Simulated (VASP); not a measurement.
# In3As2N (P3m1) in VASP: a series of runs

In3As2N is run at these levels: r2SCAN, PBE; tasks: single point.

Program: VASP 6.6.1. These are calculated values, not measurements. Logs are shortened: lines on timing, memory, paths and dates and some standing lists are left out, and cuts for length are marked.

## (1) The cell of the first run

It takes space group P3m1 (No. 156, trigonal). The conventional cell has a = 4.053 Å, b = 4.053 Å, c = 10.071 Å, α = 90.00°, β = 90.00°, γ = 120.00°. N (site symmetry 3m) has 4 In at 2.16 to 2.40 Å within 2.9 Å. As (site symmetry 3m) has 4 In at 2.57 to 2.64 Å within 3.4 Å. Within 3.4 Å of As (site symmetry 3m) lie 4 In at 2.58 to 2.61 Å. In (site symmetry 3m) has 3 N at 2.40 Å and 1 As at 2.64 Å within 3.2 Å. In (site symmetry 3m) has 4 As at 2.57 to 2.61 Å within 3.4 Å. Within 2.9 Å of In (site symmetry 3m) lie 1 N at 2.16 Å and 3 As at 2.58 Å.

## (2) Single point, r2SCAN

Input file POSCAR:

```
In3As2N
1.0
    4.0528923719      0.0000000000      0.0000000000
   -2.0264461860      3.5099077528      0.0000000000
    0.0000000000      0.0000000000     10.0708765897
N As In
1 2 3
Direct
    0.0000000000      0.0000000000      0.0000294106
    0.3333333333      0.6666666667      0.3146010698
    0.6666666667      0.3333333333      0.6784359765
    0.3333333333      0.6666666667      0.0525205013
    0.6666666667      0.3333333333      0.4191705866
    0.0000000000      0.0000000000      0.7852424553
```

Input file INCAR.step1:

```
ALGO = Normal
EDIFF = 1E-5
ENCUT = 660
GGA = PE
GGA_COMPAT = F
ISMEAR = -1
LASPH = T
LCHARG = F
LREAL = F
LWAVE = T
NBANDS = 36
NELM = 120
PREC = Accurate
SIGMA = 0.02
```

Input file INCAR.step2:

```
ALGO = Normal
EDIFF = 1E-6
ENCUT = 660
GGA_COMPAT = F
ISIF = 2
ISMEAR = -1
ISTART = 1
LASPH = T
LCHARG = F
LMIXTAU = T
LREAL = F
LWAVE = F
METAGGA = R2SCAN
NBANDS = 36
NELM = 120
PREC = Accurate
SIGMA = 0.02
```

Input file KPOINTS:

```
k-points
0
Gamma
  6 6 2
```

Potentials or basis: VASP PAW PBE potentials, release 64 (N, As, In_d).

Started as:

```console
$ cat potpaw_PBE.64/N/POTCAR potpaw_PBE.64/As/POTCAR potpaw_PBE.64/In_d/POTCAR > POTCAR
$ cp INCAR.step1 INCAR
$ mpirun -np 1 vasp_std > vasp.out
$ cp INCAR.step2 INCAR
$ mpirun -np 1 vasp_std > vasp.out
```

OUTCAR:

```text
EDIFF = 1E-6
   ENCUT = 660
   ISIF = 2
   ISMEAR = -1
   ISTART = 1
   LASPH = T
   LREAL = F
   METAGGA = R2SCAN
   NELM = 120
   PREC = Accurate

 ion  position               nearest neighbor table
   1  0.000  0.000  0.000-   6 2.16   4 2.40   4 2.40   4 2.40
   2  0.333  0.667  0.315-   5 2.57   5 2.57   5 2.57   4 2.64
   3  0.667  0.333  0.678-   6 2.58   6 2.58   6 2.58   5 2.61
   4  0.333  0.667  0.053-   1 2.40   1 2.40   1 2.40   2 2.64   6 3.57   6 3.57   6 3.57
   5  0.667  0.333  0.419-   2 2.57   2 2.57   2 2.57   3 2.61
   6  0.000  0.000  0.785-   1 2.16   3 2.58   3 2.58   3 2.58   4 3.57   4 3.57   4 3.57

  LATTYP: Found a hexagonal cell.
 ALAT       =     4.0528923719
 C/A-ratio  =     2.4848615916

  Lattice vectors:

 A1 = (   4.0528923719,   0.0000000000,   0.0000000000)
 A2 = (  -2.0264461860,   3.5099077528,   0.0000000000)
 A3 = (   0.0000000000,   0.0000000000,  10.0708765897)

Analysis of symmetry for initial positions (statically):
=====================================================================
 Subroutine PRICEL returns:
 Original cell was already a primitive cell.

 Routine SETGRP: Setting up the symmetry group for a
 hexagonal supercell.

 Subroutine GETGRP returns: Found  6 space group operations
 (whereof  6 operations were pure point group operations)
 out of a pool of 24 trial point group operations.

The static configuration has the point symmetry C_3v.

Analysis of symmetry for dynamics (positions and initial velocities):
=====================================================================
 Subroutine PRICEL returns:
 Original cell was already a primitive cell.

 Routine SETGRP: Setting up the symmetry group for a
 hexagonal supercell.

 Subroutine GETGRP returns: Found  6 space group operations
 (whereof  6 operations were pure point group operations)
 out of a pool of 24 trial point group operations.

The dynamic configuration has the point symmetry C_3v.

 Subroutine INISYM returns: Found  6 space group operations
 (whereof  6 operations are pure point group operations),
 and found     1 'primitive' translations

----------------------------------------------------------------------------------------

                                     Primitive cell

  volume of cell :     143.2610

  direct lattice vectors                    reciprocal lattice vectors
     4.052892372  0.000000000  0.000000000     0.246737369  0.142453886  0.000000000
    -2.026446186  3.509907753  0.000000000     0.000000000  0.284907773  0.000000000
     0.000000000  0.000000000 10.070876590     0.000000000  0.000000000  0.099296222

  length of vectors
     4.052892372  4.052892372 10.070876590     0.284907773  0.284907773  0.099296222

  position of ions in fractional coordinates (direct lattice)
     0.000000000  0.000000000  0.000029411
     0.333333333  0.666666667  0.314601070
     0.666666667  0.333333333  0.678435976
     0.333333333  0.666666667  0.052520501
     0.666666667  0.333333333  0.419170587
     0.000000000  0.000000000  0.785242455

  ion indices of the primitive-cell ions
   primitive index   ion index
                 1           1
                 2           2
                 3           3
                 4           4
                 5           5
                 6           6

----------------------------------------------------------------------------------------

 KPOINTS: k-points

Automatic generation of k-mesh.
 Grid dimensions read from file:
 generate k-points for:    6    6    2

 Generating k-lattice:

  Cartesian coordinates                     Fractional coordinates (reciprocal lattice)
     0.041122895  0.023742314  0.000000000     0.166666667 -0.000000000  0.000000000
     0.000000000  0.047484629  0.000000000     0.000000000  0.166666667  0.000000000
     0.000000000  0.000000000  0.049648111     0.000000000  0.000000000  0.500000000

  Length of vectors
     0.047484629  0.047484629  0.049648111

  Shift w.r.t. Gamma in fractional coordinates (k-lattice)
     0.000000000  0.000000000  0.000000000

 Subroutine IBZKPT returns following result:
 ===========================================

 Found     14 irreducible k-points:

 Following reciprocal coordinates:
            Coordinates               Weight
  0.000000  0.000000  0.000000      1.000000
  0.166667  0.000000  0.000000      6.000000
  0.333333  0.000000  0.000000      6.000000
  0.500000 -0.000000  0.000000      3.000000
  0.166667  0.166667  0.000000      6.000000
  0.333333  0.166667  0.000000     12.000000
  0.333333  0.333333  0.000000      2.000000
  0.000000  0.000000  0.500000      1.000000
  0.166667  0.000000  0.500000      6.000000
  0.333333  0.000000  0.500000      6.000000
  0.500000 -0.000000  0.500000      3.000000
  0.166667  0.166667  0.500000      6.000000
  0.333333  0.166667  0.500000     12.000000
  0.333333  0.333333  0.500000      2.000000
   k-points           NKPTS =     14   k-points in BZ     NKDIM =     14   number of bands    NBANDS=     36
   number of dos      NEDOS =    301   number of ions     NIONS =      6
   total plane-waves  NPLWV = 108864
   dimension x,y,z NGX =    36 NGY =   36 NGZ =   84
   dimension x,y,z NGXF=    72 NGYF=   72 NGZF=  168
   ions per type =               1   2   3
   NGX,Y,Z   is equivalent  to a cutoff of  14.77, 14.77, 13.87 a.u.
   NGXF,Y,Z  is equivalent  to a cutoff of  29.53, 29.53, 27.73 a.u.
 SYSTEM =  unknown system
   PREC   = accura    normal or accurate (medium, high low for compatibility)
   ISTART =      1    job   : 0-new  1-cont  2-samecut
   ICHARG =      0    charge: 1-file 2-atom 10-const
   ISPIN  =      1    spin polarized calculation?
   LNONCOLLINEAR =      F non collinear calculations
   LSORBIT =      F    spin-orbit coupling
   LASPH  =      T    aspherical Exc in radial PAW
   ENCUT  =  660.0 eV  48.51 Ry    6.96 a.u.   8.49  8.49 21.10*2*pi/ulx,y,z
   NELM   =    120;   NELMIN=  2; NELMDL=  0     # of ELM steps
   EDIFF  = 0.1E-05   stopping-criterion for ELM
   LREAL  =      F    real-space projection
   EDIFFG = 0.1E-04   stopping-criterion for IOM
   NSW    =      0    number of steps for IOM
   IBRION =     -1    ionic relax: 0-MD 1-quasi-New 2-CG
   NFREE  =      0    steps in history (QN), initial steepest desc. (CG)
   ISIF   =      2    stress and relaxation
   ISYM   =      2    0-nonsym 1-usesym 2-fastsym
   POTIM  = 0.5000    time-step for ionic-motion
   TEBEG  =    0.0;   TEEND  =   0.0 temperature during run
   PSTRESS=    0.0 pullay stress
   NELECT =      54.0000    total number of electrons
   NUPDOWN=      -1.0000    fix difference up-down
   EMIN   =  10.00;   EMAX   =-10.00  energy-range for DOS
   EFERMI =   0.00;   METHOD = LEGACY
   ISMEAR =    -1;   SIGMA  =   0.02  broadening in eV -4-tet -1-fermi 0-gaus
   EFERMI_NEDOS =   21; number of points for ismear=-14 and -15
   IALGO  =     38    algorithm
   IMIX   =      4    mixing-type and parameters
     AMIX     =   0.40;   BMIX     =  1.00
     AMIX_MAG =   1.60;   BMIX_MAG =  1.00
  volume/ion in A,a.u.               =      23.88       161.13
  Fermi-wavevector in a.u.,A,eV,Ry     =   1.182579  2.234750 19.027645  1.398492
  Thomas-Fermi vector in A             =   2.318830
   LORBIT       =      0    0 simple, 1 ext, 2 COOP (PROOUT), +10 PAW based schemes
   METAGGA = R2SCAN    functional components
   LHFCALC =     F    Hartree Fock is set to
   AEXX    =    0.0000 exact exchange contribution
   IVDW    =     0    specifies the selected vdW correction
   LEPSILON=     F    determine dielectric tensor
   LRPA    =     F    only Hartree local field effects (RPA)
 non-spin polarized calculation
  energy-cutoff  :      660.00
  volume of cell :      143.26
 maximum number of plane-waves:      5550
 NGX is ok and might be reduce to    36
   NGX = 17   NGY = 17   NGZ = 43

 number of electron      54.0000008 magnetization

 Free energy of the ion-electron system (eV)
  ---------------------------------------------------
  ext. energy  EPLUGINS =         0.00000000
  ---------------------------------------------------
  free energy    TOTEN  =      -106.72067670 eV

  energy without entropy =     -106.71854965  energy(sigma->0) =     -106.71961317

 E-fermi :   5.0494     XC(G=0): -10.0237

 val. band max:        5.0382748767   @ k =   0.0000   0.0000   0.5000
 cond. band min:       5.0893944430   @ k =   0.1667   0.0000   0.0000
 fundamental gap:      0.0511195663
 Fermi energy:         5.0493583406

 k-point     1 :       0.0000    0.0000    0.0000
  band No.  band energies     occupation
      1     -10.8943      2.00000
      2     -10.1773      2.00000
      3     -10.1773      2.00000
      4     -10.1670      2.00000
      5     -10.1054      2.00000
      6     -10.1054      2.00000
[... 28 lines left out ...]
     35      10.5631      0.00000
     36      10.5631      0.00000

 k-point     2 :       0.1667    0.0000    0.0000
  band No.  band energies     occupation
      1     -10.9151      2.00000
      2     -10.2624      2.00000
      3     -10.1688      2.00000
      4     -10.1313      2.00000
      5     -10.1101      2.00000
      6     -10.0931      2.00000
[... 28 lines left out ...]
     35      10.5747      0.00000
     36      10.8170      0.00000

 k-point     3 :       0.3333    0.0000    0.0000
  band No.  band energies     occupation
      1     -10.9617      2.00000
      2     -10.3161      2.00000
      3     -10.1612      2.00000
      4     -10.1581      2.00000
      5     -10.1247      2.00000
      6     -10.0993      2.00000
[... 28 lines left out ...]
     35      10.8885      0.00000
     36      12.0045      0.00000

 k-point     4 :       0.5000   -0.0000    0.0000
  band No.  band energies     occupation
      1     -10.9863      2.00000
      2     -10.3367      2.00000
      3     -10.1682      2.00000
      4     -10.1603      2.00000
      5     -10.1352      2.00000
      6     -10.1263      2.00000
[... 28 lines left out ...]
     35      10.6784      0.00000
     36      12.1453      0.00000

 k-point     5 :       0.1667    0.1667    0.0000
  band No.  band energies     occupation
      1     -10.9482      2.00000
      2     -10.3055      2.00000
      3     -10.1691      2.00000
      4     -10.1418      2.00000
      5     -10.1212      2.00000
      6     -10.0814      2.00000
[... 265 lines left out ...]
 k-point    12 :       0.1667    0.1667    0.5000
  band No.  band energies     occupation
      1     -10.9482      2.00000
      2     -10.3061      2.00000
      3     -10.1675      2.00000
      4     -10.1411      2.00000
      5     -10.1265      2.00000
      6     -10.0838      2.00000
[... 28 lines left out ...]
     35      10.7467      0.00000
     36      11.3739      0.00000

 k-point    13 :       0.3333    0.1667    0.5000
  band No.  band energies     occupation
      1     -10.9816      2.00000
      2     -10.3348      2.00000
      3     -10.1782      2.00000
      4     -10.1593      2.00000
      5     -10.1298      2.00000
      6     -10.1054      2.00000
[... 28 lines left out ...]
     35      10.8192      0.00000
     36      11.4326      0.00000

 k-point    14 :       0.3333    0.3333    0.5000
  band No.  band energies     occupation
      1     -10.9888      2.00000
      2     -10.3418      2.00000
      3     -10.1885      2.00000
      4     -10.1456      2.00000
      5     -10.1223      2.00000
      6     -10.1212      2.00000
[... 28 lines left out ...]
     35      11.5976      0.00000
     36      11.7541      0.00000

------------------------ aborting loop because EDIFF is reached ----------------------------------------

  FORCE on cell =-STRESS in cart. coord.  units (eV):
  Direction    XX          YY          ZZ          XY          YZ          ZX
  --------------------------------------------------------------------------------------
  -------------------------------------------------------------------------------------
  Total        0.0986567      0.0986567      0.1221084     -0.0000000      0.0000000     -0.0000000
  in kB        1.1033399      1.1033399      1.3656140     -0.0000000      0.0000000     -0.0000000
  external PRESSURE =       1.1907646 kB  Pullay stress =       0.0000000 kB

 VOLUME and BASIS-vectors are now :
 -----------------------------------------------------------------------------
  energy-cutoff  :      660.00
  volume of cell :      143.26
      direct lattice vectors                 reciprocal lattice vectors
     4.052892372  0.000000000  0.000000000     0.246737369  0.142453886  0.000000000
    -2.026446186  3.509907753  0.000000000     0.000000000  0.284907773  0.000000000
     0.000000000  0.000000000 10.070876590     0.000000000  0.000000000  0.099296222

 POSITION                                       TOTAL-FORCE (eV/Angst)
 -----------------------------------------------------------------------------------
      0.00000      0.00000      0.00030        -0.000000      0.000000      0.015847
     -0.00000      2.33994      3.16831         0.000000     -0.000000      0.007237
      2.02645      1.16997      6.83244         0.000000      0.000000      0.000299
     -0.00000      2.33994      0.52893         0.000000      0.000000      0.016855
      2.02645      1.16997      4.22142        -0.000000      0.000000     -0.003575
      0.00000      0.00000      7.90808         0.000000      0.000000     -0.036663
 -----------------------------------------------------------------------------------
    total drift:                               -0.000000     -0.000000     -0.003987

  FREE ENERGIE OF THE ION-ELECTRON SYSTEM (eV)
  ---------------------------------------------------
  free  energy   TOTEN  =      -106.7206766999 eV

  energy  without entropy=     -106.7185496499  energy(sigma->0) =     -106.71961317
```

Run time: 18 min. Hardware: 1 thread of Oxide Virtual Turin-like, shared host; peak memory 0.38 GiB.

What came out:

| Property | Result |
| --- | --- |
| Free energy | -106.7207 eV |
| Pressure | 0.1 GPa |
| Largest force | 0.037 eV/Å |
| Band gap on the k mesh | zero (bands 27 and 28 overlap by 0.09 eV) |

Forces in eV/Å, atoms in the order of the input:
```
N    0.000  0.000  0.016
As   0.000  0.000  0.007
As   0.000  0.000  0.000
In   0.000  0.000  0.017
In   0.000  0.000 -0.004
In   0.000  0.000 -0.037
```

Caveat: semilocal functionals underestimate gaps, and a narrow one can read as zero; the PAW data sets were made with another functional, which shifts forces and pressure a little; spin-orbit coupling is left out, which moves the levels of the heavy elements.

## (3) Single point, PBE

Input file INCAR:

```
SYSTEM = In3As2N
ALGO = Normal
EDIFF = 1E-6
ENCUT = 600
GGA = PE
GGA_COMPAT = .False.
ISIF = 2
ISMEAR = -1
LASPH = .True.
LCHARG = .False.
LREAL = .False.
LWAVE = .False.
NBANDS = 36
NELM = 120
PREC = Accurate
SIGMA = 0.02
```

Input file KPOINTS:

```
k-points
0
Gamma
  12 12 4
  0 0 0
```

POSCAR is that of step 2.

Potentials or basis: VASP PAW PBE potentials, release 64 (N, As, In_d).

Started as:

```console
$ cat potpaw_PBE.64/N/POTCAR potpaw_PBE.64/As/POTCAR potpaw_PBE.64/In_d/POTCAR > POTCAR
$ mpirun -np 1 vasp_std > vasp.out
```

Run time: 12 min. Hardware: 1 thread of Oxide Virtual Turin-like, shared host; peak memory 0.49 GiB.

The run converged. Its results:

| Item | Value |
| --- | --- |
| Free energy | -24.9041 eV |
| Pressure | 2.5 GPa |
| Largest force | 0.119 eV/Å |
| Band gap on the k mesh | zero (bands 27 and 28 overlap by 0.27 eV) |

Forces in eV/Å, atoms in the order of the input:
```
N    0.000  0.000  0.119
As   0.000  0.000 -0.027
As   0.000  0.000 -0.102
In   0.000  0.000 -0.117
In   0.000  0.000  0.071
In   0.000  0.000  0.056
```

Stress tensor (GPa, compression positive):
```
2.34 0.00 0.00
0.00 2.34 0.00
0.00 0.00 2.84
```

Levels at points of the mesh, in eV from the Fermi level:
```tsv
k point	band 25	band 26	band 27	band 28	band 29	band 30
(0.00, 0.00, 0.00)	-0.35	-0.35	0.19	0.19	1.74	2.16
(0.50, 0.00, 0.00)	-2.41	-1.56	-1.14	1.08	1.94	2.37
(0.00, 0.00, 0.50)	-0.27	-0.09	0.10	0.10	1.58	2.10
(0.50, 0.00, 0.50)	-1.77	-1.39	-0.95	0.71	1.83	2.38
```

Caveat: semilocal functionals underestimate gaps, and a narrow one can read as zero; spin-orbit coupling is left out, which moves the levels of the heavy elements.

## (4) Single point, PBE

This run uses another cell than the first one, of 24.76 Å³/atom.

Input file INCAR:

```
PREC = Accurate
ENCUT = 600
EDIFF = 1E-6
ISMEAR = -1
SIGMA = 0.02
LREAL = False
LASPH = True
NELM = 120
ALGO = Normal
ISIF = 2
LWAVE = False
LCHARG = True
GGA = PE
LELF = True
LVHAR = True
NBANDS = 36
GGA_COMPAT = False
```

Input file KPOINTS:

```
Automatic mesh
0
Gamma
  12 12 4
```

Input file POSCAR:

```
In3As2N
1.0
    4.0983273539      0.0000000000      0.0000000000
   -2.0491636770      3.5492556015      0.0000000000
    0.0000000000      0.0000000000     10.2114025891
N As In
1 2 3
Direct
    0.0000000000      0.0000000000     -0.0004224627
    0.3333333333      0.6666666667      0.3148170846
    0.6666666667      0.3333333333      0.6783517954
    0.3333333333      0.6666666667      0.0518076389
    0.6666666667      0.3333333333      0.4194137960
    0.0000000000      0.0000000000      0.7860321478
```

Started as:

```console
$ cat potpaw_PBE.64/N/POTCAR potpaw_PBE.64/As/POTCAR potpaw_PBE.64/In_d/POTCAR > POTCAR
$ mpirun -np 1 vasp_std > vasp.out
```

Wall time 15 min (1 thread of Oxide Virtual Turin-like, shared host); peak memory 0.54 GiB.

Results (log left out):

```
Free energy            : -24.9474 eV
Pressure               : 0.1 GPa
Largest force          : 0.012 eV/Å
Band gap on the k mesh : zero (bands 27 and 28 overlap by 0.29 eV)
```

Forces on the atoms (eV/Å):
```
N    0.000  0.000  0.012
As   0.000  0.000 -0.002
As   0.000  0.000 -0.002
In   0.000  0.000  0.003
In   0.000  0.000  0.001
In   0.000  0.000 -0.011
```

Levels at points of the mesh, in eV from the Fermi level:
```tsv
k point	band 24	band 25	band 26	band 27	band 28	band 29	band 30	band 31
(0.00, 0.00, 0.00)	-0.69	-0.31	-0.31	0.20	0.20	1.61	2.07	4.40
(0.50, 0.00, 0.00)	-2.43	-2.31	-1.47	-1.06	1.10	1.87	2.27	2.49
(0.00, 0.00, 0.50)	-0.24	-0.24	-0.15	0.12	0.12	1.46	2.01	3.51
(0.50, 0.00, 0.50)	-2.58	-1.66	-1.32	-0.88	0.65	1.81	2.41	2.73
```

Caveat: semilocal functionals underestimate gaps, and a narrow one can read as zero; spin-orbit coupling is left out, which moves the levels of the heavy elements.

## (5) Overview

```csv
level,cell,k mesh,cutoff (eV),gap on the mesh (eV),pressure (GPa),largest force (eV/Å)
r2SCAN,"a = 4.053, b = 4.053, c = 10.071 Å, angles 90.0, 90.0, 120.0°, 6 atoms, atomic positions A",6 × 6 × 2,660,none,0.1,0.04
PBE,"a = 4.053, b = 4.053, c = 10.071 Å, angles 90.0, 90.0, 120.0°, 6 atoms, atomic positions A",12 × 12 × 4,600,none,2.5,0.12
PBE,"a = 4.098, b = 4.098, c = 10.211 Å, angles 90.0, 90.0, 120.0°, 6 atoms, atomic positions B",12 × 12 × 4,600,none,0.1,0.01
```

Alike in all rows: task single point; potentials or basis VASP PAW PBE potentials, release 64 (N, As, In_d); no spin polarisation; smearing fermi-dirac 0.02 eV.

Caveats: semilocal functionals underestimate gaps, and a narrow one can read as zero; spin-orbit coupling is left out, which moves the levels of the heavy elements; the PAW data sets were made with another functional, which shifts forces and pressure a little (at least some runs).

Absolute energies hang on the potentials; compare differences alone.

The gap in the log of VASP goes by the Fermi energy; the results here count the filled bands.